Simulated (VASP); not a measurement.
# WS2 (R3m) in VASP: notebook

The runs below take WS2 through single point, with PBEsol.

Program: VASP 6.6.1. These are calculated values, not measurements. Logs are shortened: lines on timing, memory, paths and dates and some standing lists are left out, and cuts for length are marked.

### 1 The cell of the first run

Symmetry: R3m, No. 160, trigonal system. Conventional cell: a = 3.148 Å, b = 3.148 Å, c = 19.111 Å, α = 90.00°, β = 90.00°, γ = 120.00°. Within 3.2 Å of W (site symmetry 3m) lie 6 S at 2.40 Å and 6 W at 3.15 Å. Within 3.2 Å of S (site symmetry 3m) lie 3 W at 2.40 Å and 7 S at 3.13 to 3.15 Å. S (site symmetry 3m) has 3 W at 2.40 Å and 7 S at 3.13 to 3.15 Å within 3.2 Å.

### 2 Single point, PBEsol

File INCAR:

```
SYSTEM = WS2
ALGO     = Normal         ! electronic algorithm
EDIFF    = 1E-7           ! SCF threshold, eV
ENCUT    = 520            ! plane-wave cutoff, eV
GGA      = PS             ! functional
ISIF     = 2              ! what is computed and relaxed
ISMEAR   = -1             ! smearing method
LASPH    = .TRUE.         ! aspherical terms in the spheres
LCHARG   = .FALSE.        ! write CHGCAR
LREAL    = .FALSE.        ! projectors in reciprocal space
LWAVE    = .FALSE.        ! write WAVECAR
NBANDS   = 20             ! bands
NELM     = 80             ! most SCF steps
PREC     = Accurate       ! precision mode
SIGMA    = 0.1            ! smearing width, eV
```

File KPOINTS:

```
k-points
0
G
  14 14 14
  0 0 0
```

File POSCAR:

```
WS2
1.0
    1.5738101422      0.9086397092      6.3702436132
   -1.5738101422      0.9086397092      6.3702436132
    0.0000000000     -1.8172794185      6.3702436132
W S
1 2
Direct
   -0.0006715184     -0.0006715184     -0.0006715184
    0.7479654172      0.7479654172      0.7479654172
    0.5840061012      0.5840061012      0.5840061012
```

Potentials or basis: VASP PAW PBE potentials, release 64 (W_sv, S).

Launch:

```bash
> cat potpaw_PBE.64/W_sv/POTCAR potpaw_PBE.64/S/POTCAR > POTCAR
> mpirun -np 1 vasp_std > vasp.out
```

OUTCAR:

```text
SYSTEM = WS2
   EDIFF = 1E-7
   ENCUT = 520
   GGA = PS
   ISIF = 2
   ISMEAR = -1
   LASPH = .TRUE.
   LREAL = .FALSE.
   NELM = 80
   PREC = Accurate

 ion  position               nearest neighbor table
   1  0.999  0.999  0.999-   2 2.40   2 2.40   2 2.40   3 2.40   3 2.40   3 2.40
   2  0.748  0.748  0.748-   1 2.40   1 2.40   1 2.40
   3  0.584  0.584  0.584-   1 2.40   1 2.40   1 2.40

  LATTYP: Found a trigonal (rhomboedric) cell.
 ALAT       =     6.6243873812
 COS(alpha) =     0.8871131817

  Lattice vectors:

 A1 = (   1.5738101422,   0.9086397092,   6.3702436132)
 A2 = (  -1.5738101422,   0.9086397092,   6.3702436132)
 A3 = (   0.0000000000,  -1.8172794185,   6.3702436132)

Analysis of symmetry for initial positions (statically):
=====================================================================
 Subroutine PRICEL returns:
 Original cell was already a primitive cell.

 Routine SETGRP: Setting up the symmetry group for a
 trigonal (rhombohedral) supercell.

 Subroutine GETGRP returns: Found  6 space group operations
 (whereof  6 operations were pure point group operations)
 out of a pool of 12 trial point group operations.

The static configuration has the point symmetry C_3v.

Analysis of symmetry for dynamics (positions and initial velocities):
=====================================================================
 Subroutine PRICEL returns:
 Original cell was already a primitive cell.

 Routine SETGRP: Setting up the symmetry group for a
 trigonal (rhombohedral) supercell.

 Subroutine GETGRP returns: Found  6 space group operations
 (whereof  6 operations were pure point group operations)
 out of a pool of 12 trial point group operations.

The dynamic configuration has the point symmetry C_3v.

 Subroutine INISYM returns: Found  6 space group operations
 (whereof  6 operations are pure point group operations),
 and found     1 'primitive' translations

----------------------------------------------------------------------------------------

                                     Primitive cell

  volume of cell :      54.6577

  direct lattice vectors                    reciprocal lattice vectors
     1.573810142  0.908639709  6.370243613     0.317700329  0.183424370  0.052326623
    -1.573810142  0.908639709  6.370243613    -0.317700329  0.183424370  0.052326623
     0.000000000 -1.817279419  6.370243613     0.000000000 -0.366848741  0.052326623

  length of vectors
     6.624387381  6.624387381  6.624387381     0.370561836  0.370561836  0.370561836

  position of ions in fractional coordinates (direct lattice)
     0.999328482  0.999328482  0.999328482
     0.747965417  0.747965417  0.747965417
     0.584006101  0.584006101  0.584006101

  ion indices of the primitive-cell ions
   primitive index   ion index
                 1           1
                 2           2
                 3           3

----------------------------------------------------------------------------------------

 KPOINTS: k-points

Automatic generation of k-mesh.
 Grid dimensions read from file:
 generate k-points for:   14   14   14

 Generating k-lattice:

  Cartesian coordinates                     Fractional coordinates (reciprocal lattice)
     0.022692881  0.013101741  0.003737616     0.071428571  0.000000000  0.000000000
    -0.022692881  0.013101741  0.003737616     0.000000000  0.071428571  0.000000000
     0.000000000 -0.026203481  0.003737616     0.000000000  0.000000000  0.071428571

  Length of vectors
     0.026468703  0.026468703  0.026468703

  Shift w.r.t. Gamma in fractional coordinates (k-lattice)
     0.000000000  0.000000000  0.000000000

 Subroutine IBZKPT returns following result:
 ===========================================

 Found    288 irreducible k-points:

 Following reciprocal coordinates:
            Coordinates               Weight
  0.000000  0.000000  0.000000      1.000000
  0.071429  0.000000 -0.000000      6.000000
  0.142857  0.000000 -0.000000      6.000000
  0.214286  0.000000 -0.000000      6.000000
  0.285714  0.000000  0.000000      6.000000
  0.357143  0.000000  0.000000      6.000000
[... 16 lines left out ...]
  0.214286  0.142857  0.000000     12.000000
  0.285714  0.142857  0.000000     12.000000
 [... further k-points ...]
   k-points           NKPTS =    288   k-points in BZ     NKDIM =    288   number of bands    NBANDS=     20
   number of dos      NEDOS =    301   number of ions     NIONS =      3
   total plane-waves  NPLWV = 125000
   dimension x,y,z NGX =    50 NGY =   50 NGZ =   50
   dimension x,y,z NGXF=   100 NGYF=  100 NGZF=  100
   ions per type =               1   2
   NGX,Y,Z   is equivalent  to a cutoff of  12.55, 12.55, 12.55 a.u.
   NGXF,Y,Z  is equivalent  to a cutoff of  25.10, 25.10, 25.10 a.u.
 SYSTEM =  WS2
   PREC   = accura    normal or accurate (medium, high low for compatibility)
   ISTART =      0    job   : 0-new  1-cont  2-samecut
   ICHARG =      2    charge: 1-file 2-atom 10-const
   ISPIN  =      1    spin polarized calculation?
   LNONCOLLINEAR =      F non collinear calculations
   LSORBIT =      F    spin-orbit coupling
   LASPH  =      T    aspherical Exc in radial PAW
   ENCUT  =  520.0 eV  38.22 Ry    6.18 a.u.  12.32 12.32 12.32*2*pi/ulx,y,z
   NELM   =     80;   NELMIN=  2; NELMDL= -5     # of ELM steps
   EDIFF  = 0.1E-06   stopping-criterion for ELM
   LREAL  =      F    real-space projection
   EDIFFG = 0.1E-05   stopping-criterion for IOM
   NSW    =      0    number of steps for IOM
   IBRION =     -1    ionic relax: 0-MD 1-quasi-New 2-CG
   NFREE  =      0    steps in history (QN), initial steepest desc. (CG)
   ISIF   =      2    stress and relaxation
   ISYM   =      2    0-nonsym 1-usesym 2-fastsym
   POTIM  = 0.5000    time-step for ionic-motion
   TEBEG  =    0.0;   TEEND  =   0.0 temperature during run
   PSTRESS=    0.0 pullay stress
   NELECT =      26.0000    total number of electrons
   NUPDOWN=      -1.0000    fix difference up-down
   EMIN   =  10.00;   EMAX   =-10.00  energy-range for DOS
   EFERMI =   0.00;   METHOD = LEGACY
   ISMEAR =    -1;   SIGMA  =   0.10  broadening in eV -4-tet -1-fermi 0-gaus
   EFERMI_NEDOS =   21; number of points for ismear=-14 and -15
   IALGO  =     38    algorithm
   IMIX   =      4    mixing-type and parameters
     AMIX     =   0.40;   BMIX     =  1.00
     AMIX_MAG =   1.60;   BMIX_MAG =  1.00
  volume/ion in A,a.u.               =      18.22       122.95
  Fermi-wavevector in a.u.,A,eV,Ry     =   1.277955  2.414984 22.220607  1.633169
  Thomas-Fermi vector in A             =   2.410525
   LORBIT       =      0    0 simple, 1 ext, 2 COOP (PROOUT), +10 PAW based schemes
   GGA     = PS    functional components
   LHFCALC =     F    Hartree Fock is set to
   AEXX    =    0.0000 exact exchange contribution
   IVDW    =     0    specifies the selected vdW correction
   LEPSILON=     F    determine dielectric tensor
   LRPA    =     F    only Hartree local field effects (RPA)
 non-spin polarized calculation
  energy-cutoff  :      520.00
  volume of cell :       54.66
 maximum number of plane-waves:      1490
 NGX is ok and might be reduce to    50

 number of electron      26.0000000 magnetization

 Free energy of the ion-electron system (eV)
  ---------------------------------------------------
  ext. energy  EPLUGINS =         0.00000000
  ---------------------------------------------------
  free energy    TOTEN  =       -25.27357953 eV

  energy without entropy =      -25.27349263  energy(sigma->0) =      -25.27353608

 E-fermi :   7.4173     XC(G=0): -10.9082

 val. band max:        6.9154699592   @ k =   0.5000   0.5000   0.5000
 cond. band min:       8.1204399853   @ k =  -0.2143   0.1429   0.0000
 fundamental gap:      1.2049700261
 Fermi energy:         7.4172725006

 k-point     1 :       0.0000    0.0000    0.0000
  band No.  band energies     occupation
      1     -67.5085      2.00000
      2     -31.7866      2.00000
      3     -31.5928      2.00000
      4     -31.5928      2.00000
      5      -8.5743      2.00000
      6      -6.6625      2.00000
[... 12 lines left out ...]
     19      14.9092      0.00000
     20      14.9886      0.00000

 k-point     2 :       0.0714    0.0000   -0.0000
  band No.  band energies     occupation
      1     -67.5075      2.00000
      2     -31.7832      2.00000
      3     -31.6121      2.00000
      4     -31.5973      2.00000
      5      -8.4845      2.00000
      6      -6.6344      2.00000
[... 12 lines left out ...]
     19      15.0247      0.00000
     20      15.3559      0.00000

 k-point     3 :       0.1429    0.0000   -0.0000
  band No.  band energies     occupation
      1     -67.5047      2.00000
      2     -31.7734      2.00000
      3     -31.6656      2.00000
      4     -31.6097      2.00000
      5      -8.2246      2.00000
      6      -6.5532      2.00000
[... 12 lines left out ...]
     19      15.2348      0.00000
     20      16.0521      0.00000

 k-point     4 :       0.2143    0.0000   -0.0000
  band No.  band energies     occupation
      1     -67.5007      2.00000
      2     -31.7593      2.00000
      3     -31.7422      2.00000
      4     -31.6276      2.00000
      5      -7.8232      2.00000
      6      -6.4281      2.00000
[... 12 lines left out ...]
     19      15.5160      0.00000
     20      15.8778      0.00000

 k-point     5 :       0.2857    0.0000    0.0000
  band No.  band energies     occupation
      1     -67.4964      2.00000
      2     -31.8260      2.00000
      3     -31.7436      2.00000
      4     -31.6474      2.00000
      5      -7.3303      2.00000
      6      -6.2772      2.00000
[... 12 lines left out ...]
     19      14.8790      0.00000
     20      15.2258      0.00000

 k-point     6 :       0.3571    0.0000    0.0000
  band No.  band energies     occupation
      1     -67.4924      2.00000
      2     -31.9005      2.00000
      3     -31.7294      2.00000
      4     -31.6651      2.00000
      5      -6.8244      2.00000
      6      -6.1280      2.00000
[... 12 lines left out ...]
     19      14.0624      0.00000
     20      14.6251      0.00000

 k-point     7 :       0.4286    0.0000   -0.0000
  band No.  band energies     occupation
      1     -67.4896      2.00000
      2     -31.9515      2.00000
      3     -31.7195      2.00000
      4     -31.6774      2.00000
      5      -6.4222      2.00000
      6      -6.0169      2.00000
[... 12 lines left out ...]
     19      13.6749      0.00000
     20      14.3691      0.00000
[... 277 lines left out ...]
 k-point    20 :      -0.1429    0.0714    0.0000
  band No.  band energies     occupation
      1     -67.5023      2.00000
      2     -31.7646      2.00000
      3     -31.7109      2.00000
      4     -31.6235      2.00000
      5      -7.9825      2.00000
      6      -6.4685      2.00000
[... 12 lines left out ...]
     19      15.4996      0.00000
     20      16.0143      0.00000

 k-point    21 :      -0.0714    0.0714    0.0000
  band No.  band energies     occupation
      1     -67.5056      2.00000
      2     -31.7765      2.00000
      3     -31.6477      2.00000
      4     -31.6064      2.00000
      5      -8.3117      2.00000
      6      -6.5753      2.00000
[... 12 lines left out ...]
     19      15.1909      0.00000
     20      15.9145      0.00000

 k-point    22 :       0.1429    0.1429   -0.0000
  band No.  band energies     occupation
      1     -67.5047      2.00000
      2     -31.7734      2.00000
      3     -31.6656      2.00000
      4     -31.6097      2.00000
      5      -8.2159      2.00000
      6      -6.5702      2.00000
[... 12 lines left out ...]
     19      15.2561      0.00000
     20      16.0262      0.00000

 k-point    23 :       0.2143    0.1429    0.0000
  band No.  band energies     occupation
      1     -67.5023      2.00000
      2     -31.7646      2.00000
      3     -31.7109      2.00000
      4     -31.6235      2.00000
      5      -7.9658      2.00000
      6      -6.4992      2.00000
[... 12 lines left out ...]
     19      15.5037      0.00000
     20      15.8690      0.00000

 k-point    24 :       0.2857    0.1429    0.0000
  band No.  band energies     occupation
      1     -67.4987      2.00000
      2     -31.7718      2.00000
      3     -31.7519      2.00000
      4     -31.6473      2.00000
      5      -7.5826      2.00000
      6      -6.3827      2.00000
[... 12 lines left out ...]
     19      15.4463      0.00000
     20      15.9568      0.00000

 [... further k-points ...]

------------------------ aborting loop because EDIFF is reached ----------------------------------------

  FORCE on cell =-STRESS in cart. coord.  units (eV):
  Direction    XX          YY          ZZ          XY          YZ          ZX
  --------------------------------------------------------------------------------------
  -------------------------------------------------------------------------------------
  Total        0.0294039      0.0294039      0.0501549      0.0000000     -0.0000000      0.0000000
  in kB        0.8619148      0.8619148      1.4701879      0.0000000     -0.0000000      0.0000000
  external PRESSURE =       1.0646725 kB  Pullay stress =       0.0000000 kB

 VOLUME and BASIS-vectors are now :
 -----------------------------------------------------------------------------
  energy-cutoff  :      520.00
  volume of cell :       54.66
      direct lattice vectors                 reciprocal lattice vectors
     1.573810142  0.908639709  6.370243613     0.317700329  0.183424370  0.052326623
    -1.573810142  0.908639709  6.370243613    -0.317700329  0.183424370  0.052326623
     0.000000000 -1.817279419  6.370243613     0.000000000 -0.366848741  0.052326623

 POSITION                                       TOTAL-FORCE (eV/Angst)
 -----------------------------------------------------------------------------------
      0.00000     -0.00000     19.09790         0.000000      0.000000     -0.000132
      0.00000     -0.00000     14.29417         0.000000     -0.000000      0.020806
      0.00000     -0.00000     11.16078         0.000000      0.000000     -0.020674
 -----------------------------------------------------------------------------------
    total drift:                               -0.000000      0.000000      0.000176

  FREE ENERGIE OF THE ION-ELECTRON SYSTEM (eV)
  ---------------------------------------------------
  free  energy   TOTEN  =       -25.2735795294 eV

  energy  without entropy=      -25.2734926285  energy(sigma->0) =      -25.27353608
```

Run time: 8.9 min. Hardware: 1 thread of Intel Xeon 6975P-C (Granite Rapids), shared host; peak memory 0.54 GiB.

What came out:

```
Free energy            : -25.2736 eV
Pressure               : 0.1 GPa
Largest force          : 0.021 eV/Å
Band gap on the k mesh : 1.20 eV (least direct gap 2.09 eV)
```

Forces in eV/Å, atoms in the order of the input:
```
W    0.000  0.000  0.000
S    0.000  0.000  0.021
S    0.000  0.000 -0.021
```

Levels at points of the mesh, in eV from the valence-band top:
```csv
k point,band 10,band 11,band 12,band 13,band 14,band 15,band 16,band 17
"(0.00, 0.00, 0.00)",-2.10,-2.10,-1.67,-1.12,2.43,2.43,2.69,2.69
"(0.50, 0.00, 0.00)",-3.99,-2.50,-1.65,-1.57,2.50,2.77,3.75,4.14
"(0.50, 0.50, 0.00)",-3.93,-2.98,-1.78,-1.42,2.47,2.93,3.36,4.50
"(0.50, 0.50, 0.50)",-3.38,-2.08,-2.08,0.00,2.49,2.49,2.59,2.59
```

Caveat: the PAW data sets were made with another functional, which shifts forces and pressure a little; spin-orbit coupling is left out, which moves the levels of the heavy elements. A k mesh can miss the band edges.

### 3 Single point, PBEsol, non-collinear spin, zero start, spin-orbit coupling

File INCAR:

```
SYSTEM = WS2
  ALGO = Normal
  EDIFF = 1E-6
  ENCUT = 520
  GGA = PS
  GGA_COMPAT = .FALSE.
  ISIF = 2
  ISMEAR = 0
  LASPH = .TRUE.
  LCHARG = .FALSE.
  LMAXMIX = 4
  LORBIT = 11
  LORBMOM = .TRUE.
  LREAL = .FALSE.
  LSORBIT = .TRUE.
  LWAVE = .FALSE.
  MAGMOM = 0 0 0 0 0 0 0 0 0
  NBANDS = 39
  NELM = 150
  PREC = Accurate
  SIGMA = 0.01
```

File KPOINTS:

```
k-points
0
G
  8 8 8
  0 0 0
```

POSCAR is that of step 2.

Potentials or basis: VASP PAW PBE potentials, release 64 (W_sv, S).

Launch:

```bash
> cat potpaw_PBE.64/W_sv/POTCAR potpaw_PBE.64/S/POTCAR > POTCAR
> mpirun -np 1 vasp_ncl > vasp.out
```

Run time: 22 min. Hardware: 1 thread of Intel Xeon 6975P-C (Granite Rapids), shared host; peak memory 0.98 GiB.

The run converged. Its results:

```
Free energy                                           : -26.0317 eV
Pressure                                              : 0.3 GPa
Largest force                                         : 0.046 eV/Å
Net moment                                            : 0.00 μB per cell
Valence electrons inside the program's atomic spheres : W 12.10; S 3.70
```

Forces on the atoms (eV/Å):
```
W    0.000  0.000  0.000
S    0.000  0.000  0.046
S    0.000  0.000 -0.046
```

Moments on the atoms (μB; x, y, z):
```
W   0.00 0.00 0.00
S   0.00 0.00 0.00
S   0.00 0.00 0.00
```

Caveat: the PAW data sets were made with another functional, which shifts forces and pressure a little.
